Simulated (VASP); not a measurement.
Ga2O3, 10 atoms in the cell. Symmetry: R-3c, No. 167, trigonal system. Conventional cell: a = 5.058 Å, b = 5.058 Å, c = 13.623 Å, α = 90.00°, β = 90.00°, γ = 120.00°. Ga (site symmetry 3) has 6 O at 1.95 to 2.10 Å within 2.6 Å. O (site symmetry 2) has 4 Ga at 1.95 to 2.10 Å and 8 O at 2.66 to 2.88 Å within 2.9 Å. 

| Quantity | Value |
| --- | --- |
| Program | VASP 6.6.1 |
| Task | single point |
| Functional | PBE |
| Potentials or basis | VASP PAW PBE potentials, release 64 (Ga_d, O) |
| Cutoff | 520 eV |
| k mesh | 6 × 6 × 6 |
| Occupations | fermi-dirac, width 0.02 eV |
| Spin | no spin polarisation |
| Dipole correction | no |
| Further INCAR settings | ALGO = Normal; EDIFF = 1e-07; NBANDS = 55 |

Potentials or basis: VASP PAW PBE potentials, release 64 (Ga_d, O).

Launch:

```console
$ cat potpaw_PBE.64/Ga_d/POTCAR potpaw_PBE.64/O/POTCAR > POTCAR
$ mpirun -np 1 vasp_std > vasp.out
```

Hardware: 1 thread of AMD EPYC 9R45 96-Core Processor (Zen 5), with other jobs on the host.

Problem. Estimate the wall time of this run.

Solution. It took 2 min on 1 thread of AMD EPYC 9R45 96-Core Processor (Zen 5), on a shared host, peak memory 0.28 GiB. Counts: scf iterations 17, k points 32.
